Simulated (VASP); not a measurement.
# Bi (R-3m) in VASP: further runs

Bi is run at these levels: r2SCAN; tasks: single point.

All numbers are computed with VASP 6.6.1; they aren't measurements. Logs are shortened: lines on timing, memory, paths and dates and some standing lists are left out, and cuts for length are marked.

### 1 The cell of the first run

The structure is trigonal, space group R-3m (No. 166). Conventional cell: a = 4.535 Å, b = 4.535 Å, c = 12.350 Å, α = 90.00°, β = 90.00°, γ = 120.00°. Within 4.0 Å of Bi (site symmetry 3m) lie 6 Bi at 3.07 to 3.63 Å.

### 2 Single point, r2SCAN

Contents of POSCAR:

```
Bi
1.0
    2.2672586491      1.3090023913      4.1166667488
   -2.2672586491      1.3090023913      4.1166667488
    0.0000000000     -2.6180047827      4.1166667487
Bi
2
Direct
    0.2317091399      0.2317091399      0.2317091399
    0.7682908601      0.7682908601      0.7682908601
```

Contents of INCAR.step1:

```
ALGO     = Normal         # electronic algorithm
EDIFF    = 1E-4           # SCF threshold, eV
ENCUT    = 520            # plane-wave cutoff, eV
GGA      = PE             # functional
ISMEAR   = -1             # smearing method
LASPH    = T              # aspherical terms in the spheres
LCHARG   = F              # write CHGCAR
LREAL    = F              # projectors in reciprocal space
LWAVE    = T              # write WAVECAR
NBANDS   = 22             # bands
NELM     = 100            # most SCF steps
PREC     = Accurate       # precision mode
SIGMA    = 0.2            # smearing width, eV
```

Contents of INCAR.step2:

```
ALGO     = Normal         # electronic algorithm
EDIFF    = 1E-7           # SCF threshold, eV
ENCUT    = 520            # plane-wave cutoff, eV
ISIF     = 2              # what is computed and relaxed
ISMEAR   = -1             # smearing method
ISTART   = 1            
LASPH    = T              # aspherical terms in the spheres
LCHARG   = T              # write CHGCAR
LELF     = T              # ELF
LMIXTAU  = T            
LREAL    = F              # projectors in reciprocal space
LVHAR    = T            
LWAVE    = F              # write WAVECAR
METAGGA  = R2SCAN         # meta-GGA
NBANDS   = 22             # bands
NELM     = 100            # most SCF steps
PREC     = Accurate       # precision mode
SIGMA    = 0.2            # smearing width, eV
```

Contents of KPOINTS:

```
k-points
0
Gamma
  9 9 9
```

Potentials or basis: VASP PAW PBE potentials, release 64 (Bi_d).

Command:

```bash
cat potpaw_PBE.64/Bi_d/POTCAR > POTCAR
cp INCAR.step1 INCAR
mpirun -np 1 vasp_std > vasp.out
cp INCAR.step2 INCAR
mpirun -np 1 vasp_std > vasp.out
```

OUTCAR:

```text
EDIFF = 1E-7
   ENCUT = 520
   ISIF = 2
   ISMEAR = -1
   ISTART = 1
   LASPH = T
   LREAL = F
   METAGGA = R2SCAN
   NELM = 100
   PREC = Accurate

 ion  position               nearest neighbor table
   1  0.232  0.232  0.232-   2 3.07   2 3.07   2 3.07   2 3.63   2 3.63   2 3.63
   2  0.768  0.768  0.768-   1 3.07   1 3.07   1 3.07   1 3.63   1 3.63   1 3.63

  LATTYP: Found a trigonal (rhomboedric) cell.
 ALAT       =     4.8786160090
 COS(alpha) =     0.5680446502

  Lattice vectors:

 A1 = (   2.2672586491,   1.3090023913,   4.1166667488)
 A2 = (  -2.2672586491,   1.3090023913,   4.1166667488)
 A3 = (   0.0000000000,  -2.6180047827,   4.1166667487)

Analysis of symmetry for initial positions (statically):
=====================================================================
 Subroutine PRICEL returns:
 Original cell was already a primitive cell.

 Routine SETGRP: Setting up the symmetry group for a
 trigonal (rhombohedral) supercell.

 Subroutine GETGRP returns: Found 12 space group operations
 (whereof 12 operations were pure point group operations)
 out of a pool of 12 trial point group operations.

The static configuration has the point symmetry D_3d.

Analysis of symmetry for dynamics (positions and initial velocities):
=====================================================================
 Subroutine PRICEL returns:
 Original cell was already a primitive cell.

 Routine SETGRP: Setting up the symmetry group for a
 trigonal (rhombohedral) supercell.

 Subroutine GETGRP returns: Found 12 space group operations
 (whereof 12 operations were pure point group operations)
 out of a pool of 12 trial point group operations.

The dynamic configuration has the point symmetry D_3d.

 Subroutine INISYM returns: Found 12 space group operations
 (whereof 12 operations are pure point group operations),
 and found     1 'primitive' translations

----------------------------------------------------------------------------------------

                                     Primitive cell

  volume of cell :      73.3058

  direct lattice vectors                    reciprocal lattice vectors
     2.267258649  1.309002391  4.116666749     0.220530640  0.127323424  0.080971658
    -2.267258649  1.309002391  4.116666749    -0.220530640  0.127323424  0.080971658
     0.000000000 -2.618004783  4.116666749     0.000000000 -0.254646848  0.080971658

  length of vectors
     4.878616009  4.878616009  4.878616009     0.267210454  0.267210454  0.267210454

  position of ions in fractional coordinates (direct lattice)
     0.231709140  0.231709140  0.231709140
     0.768290860  0.768290860  0.768290860

  ion indices of the primitive-cell ions
   primitive index   ion index
                 1           1
                 2           2

----------------------------------------------------------------------------------------

 KPOINTS: k-points

Automatic generation of k-mesh.
 Grid dimensions read from file:
 generate k-points for:    9    9    9

 Generating k-lattice:

  Cartesian coordinates                     Fractional coordinates (reciprocal lattice)
     0.024503404  0.014147047  0.008996851     0.111111111  0.000000000 -0.000000000
    -0.024503404  0.014147047  0.008996851     0.000000000  0.111111111 -0.000000000
     0.000000000 -0.028294094  0.008996851     0.000000000  0.000000000  0.111111111

  Length of vectors
     0.029690050  0.029690050  0.029690050

  Shift w.r.t. Gamma in fractional coordinates (k-lattice)
     0.000000000  0.000000000  0.000000000

 Subroutine IBZKPT returns following result:
 ===========================================

 Found     85 irreducible k-points:

 Following reciprocal coordinates:
            Coordinates               Weight
  0.000000  0.000000  0.000000      1.000000
  0.111111  0.000000  0.000000      6.000000
  0.222222  0.000000  0.000000      6.000000
  0.333333 -0.000000  0.000000      6.000000
  0.444444  0.000000  0.000000      6.000000
  0.111111  0.111111  0.000000      6.000000
[... 16 lines left out ...]
 -0.333333  0.333333  0.000000      6.000000
  0.444444  0.444444  0.000000      6.000000
 [... further k-points ...]
   k-points           NKPTS =     85   k-points in BZ     NKDIM =     85   number of bands    NBANDS=     22
   number of dos      NEDOS =    301   number of ions     NIONS =      2
   total plane-waves  NPLWV =  46656
   dimension x,y,z NGX =    36 NGY =   36 NGZ =   36
   dimension x,y,z NGXF=    72 NGYF=   72 NGZF=   72
   ions per type =               2
   NGX,Y,Z   is equivalent  to a cutoff of  12.27, 12.27, 12.27 a.u.
   NGXF,Y,Z  is equivalent  to a cutoff of  24.54, 24.54, 24.54 a.u.
 SYSTEM =  unknown system
   PREC   = accura    normal or accurate (medium, high low for compatibility)
   ISTART =      1    job   : 0-new  1-cont  2-samecut
   ICHARG =      0    charge: 1-file 2-atom 10-const
   ISPIN  =      1    spin polarized calculation?
   LNONCOLLINEAR =      F non collinear calculations
   LSORBIT =      F    spin-orbit coupling
   LASPH  =      T    aspherical Exc in radial PAW
   ENCUT  =  520.0 eV  38.22 Ry    6.18 a.u.   9.07  9.07  9.07*2*pi/ulx,y,z
   NELM   =    100;   NELMIN=  2; NELMDL=  0     # of ELM steps
   EDIFF  = 0.1E-06   stopping-criterion for ELM
   LREAL  =      F    real-space projection
   EDIFFG = 0.1E-05   stopping-criterion for IOM
   NSW    =      0    number of steps for IOM
   IBRION =     -1    ionic relax: 0-MD 1-quasi-New 2-CG
   NFREE  =      0    steps in history (QN), initial steepest desc. (CG)
   ISIF   =      2    stress and relaxation
   ISYM   =      2    0-nonsym 1-usesym 2-fastsym
   POTIM  = 0.5000    time-step for ionic-motion
   TEBEG  =    0.0;   TEEND  =   0.0 temperature during run
   PSTRESS=    0.0 pullay stress
   NELECT =      30.0000    total number of electrons
   NUPDOWN=      -1.0000    fix difference up-down
   EMIN   =  10.00;   EMAX   =-10.00  energy-range for DOS
   EFERMI =   0.00;   METHOD = LEGACY
   ISMEAR =    -1;   SIGMA  =   0.20  broadening in eV -4-tet -1-fermi 0-gaus
   EFERMI_NEDOS =   21; number of points for ismear=-14 and -15
   IALGO  =     38    algorithm
   IMIX   =      4    mixing-type and parameters
     AMIX     =   0.40;   BMIX     =  1.00
     AMIX_MAG =   1.60;   BMIX_MAG =  1.00
  volume/ion in A,a.u.               =      36.65       247.35
  Fermi-wavevector in a.u.,A,eV,Ry     =   1.215446  2.296860 20.100017  1.477310
  Thomas-Fermi vector in A             =   2.350833
   LORBIT       =      0    0 simple, 1 ext, 2 COOP (PROOUT), +10 PAW based schemes
   METAGGA = R2SCAN    functional components
   LHFCALC =     F    Hartree Fock is set to
   AEXX    =    0.0000 exact exchange contribution
   IVDW    =     0    specifies the selected vdW correction
   LEPSILON=     F    determine dielectric tensor
   LRPA    =     F    only Hartree local field effects (RPA)
 non-spin polarized calculation
  energy-cutoff  :      520.00
  volume of cell :       73.31
 maximum number of plane-waves:      2004
   NGX = 19   NGY = 19   NGZ = 19

 number of electron      30.0000004 magnetization

 Free energy of the ion-electron system (eV)
  ---------------------------------------------------
  ext. energy  EPLUGINS =         0.00000000
  ---------------------------------------------------
  free energy    TOTEN  =      -117.02906735 eV

  energy without entropy =     -116.97086322  energy(sigma->0) =     -116.99996529

 E-fermi :   5.9290     XC(G=0):  -9.9765

 val. band max:        5.8480297788   @ k =   0.4444   0.0000   0.0000
 cond. band min:       6.0253301280   @ k =   0.4444   0.1111   0.1111
 fundamental gap:      0.1773003492
 Fermi energy:         5.9290151674

 k-point     1 :       0.0000    0.0000    0.0000
  band No.  band energies     occupation
      1     -17.7887      2.00000
      2     -17.7887      2.00000
      3     -17.6335      2.00000
      4     -17.6335      2.00000
      5     -17.6125      2.00000
      6     -17.4419      2.00000
[... 14 lines left out ...]
     21      12.2162      0.00000
     22      12.3289      0.00000

 k-point     2 :       0.1111    0.0000    0.0000
  band No.  band energies     occupation
      1     -17.7811      2.00000
      2     -17.7774      2.00000
      3     -17.6302      2.00000
      4     -17.6263      2.00000
      5     -17.6068      2.00000
      6     -17.4476      2.00000
[... 14 lines left out ...]
     21      12.3132      0.00000
     22      13.2795      0.00000

 k-point     3 :       0.2222    0.0000    0.0000
  band No.  band energies     occupation
      1     -17.7604      2.00000
      2     -17.7446      2.00000
      3     -17.6228      2.00000
      4     -17.6061      2.00000
      5     -17.5888      2.00000
      6     -17.4672      2.00000
[... 14 lines left out ...]
     21      12.8786      0.00000
     22      15.1191      0.00000

 k-point     4 :       0.3333   -0.0000    0.0000
  band No.  band energies     occupation
      1     -17.7334      2.00000
      2     -17.6949      2.00000
      3     -17.6151      2.00000
      4     -17.5769      2.00000
      5     -17.5609      2.00000
      6     -17.5004      2.00000
[... 14 lines left out ...]
     21      13.9626      0.00000
     22      16.2678      0.00000

 k-point     5 :       0.4444    0.0000    0.0000
  band No.  band energies     occupation
      1     -17.7128      2.00000
      2     -17.6395      2.00000
      3     -17.6098      2.00000
      4     -17.5596      2.00000
      5     -17.5447      2.00000
      6     -17.5097      2.00000
[... 417 lines left out ...]
 k-point    22 :      -0.4444    0.3333   -0.0000
  band No.  band energies     occupation
      1     -17.7541      2.00000
      2     -17.6324      2.00000
      3     -17.6076      2.00000
      4     -17.5656      2.00000
      5     -17.5436      2.00000
      6     -17.5166      2.00000
[... 14 lines left out ...]
     21      15.3202      0.00000
     22      17.0110      0.00000

 k-point    23 :      -0.3333    0.3333    0.0000
  band No.  band energies     occupation
      1     -17.7426      2.00000
      2     -17.6167      2.00000
      3     -17.5732      2.00000
      4     -17.5721      2.00000
      5     -17.5656      2.00000
      6     -17.5351      2.00000
[... 14 lines left out ...]
     21      14.4383      0.00000
     22      16.2147      0.00000

 k-point    24 :       0.4444    0.4444    0.0000
  band No.  band energies     occupation
      1     -17.7754      2.00000
      2     -17.6419      2.00000
      3     -17.6361      2.00000
      4     -17.5381      2.00000
      5     -17.5370      2.00000
      6     -17.5119      2.00000
[... 14 lines left out ...]
     21      15.7834      0.00000
     22      16.4114      0.00000

 [... further k-points ...]

------------------------ aborting loop because EDIFF is reached ----------------------------------------

  FORCE on cell =-STRESS in cart. coord.  units (eV):
  Direction    XX          YY          ZZ          XY          YZ          ZX
  --------------------------------------------------------------------------------------
  -------------------------------------------------------------------------------------
  Total        0.0001620      0.0001620      0.0125505      0.0000000     -0.0000000      0.0000000
  in kB        0.0035397      0.0035397      0.2743050      0.0000000     -0.0000000      0.0000000
  external PRESSURE =       0.0937948 kB  Pullay stress =       0.0000000 kB

 VOLUME and BASIS-vectors are now :
 -----------------------------------------------------------------------------
  energy-cutoff  :      520.00
  volume of cell :       73.31
      direct lattice vectors                 reciprocal lattice vectors
     2.267258649  1.309002391  4.116666749     0.220530640  0.127323424  0.080971658
    -2.267258649  1.309002391  4.116666749    -0.220530640  0.127323424  0.080971658
     0.000000000 -2.618004783  4.116666749     0.000000000 -0.254646848  0.080971658

 POSITION                                       TOTAL-FORCE (eV/Angst)
 -----------------------------------------------------------------------------------
      0.00000     -0.00000      2.86161         0.000000     -0.000000      0.032802
      0.00000     -0.00000      9.48839         0.000000      0.000000     -0.032802
 -----------------------------------------------------------------------------------
    total drift:                               -0.000000      0.000000     -0.000000

  FREE ENERGIE OF THE ION-ELECTRON SYSTEM (eV)
  ---------------------------------------------------
  free  energy   TOTEN  =      -117.0290673519 eV

  energy  without entropy=     -116.9708632201  energy(sigma->0) =     -116.99996529
```

Run time: 5.1 min. Hardware: 1 thread of Intel Xeon Platinum 8488C (Sapphire Rapids), shared host; peak memory 0.28 GiB.

Results:

```
Free energy   : -117.0291 eV
Pressure      : 0.0 GPa
Largest force : 0.033 eV/Å
```

Forces in eV/Å, atoms in the order of the input:
```
Bi   0.000  0.000  0.033
Bi   0.000  0.000 -0.033
```

Levels at points of the mesh, in eV from the Fermi level:
| k point | band 12 | band 13 | band 14 | band 15 | band 16 | band 17 | band 18 | band 19 |
| --- | --- | --- | --- | --- | --- | --- | --- | --- |
| (0.00, 0.00, 0.00) | -7.91 | -1.84 | -1.33 | -1.33 | 2.24 | 2.82 | 2.82 | 6.03 |

Caveat: the PAW data sets were made with another functional, which shifts forces and pressure a little; spin-orbit coupling is left out, which moves the levels of the heavy elements.

[end of part 1 of 2]
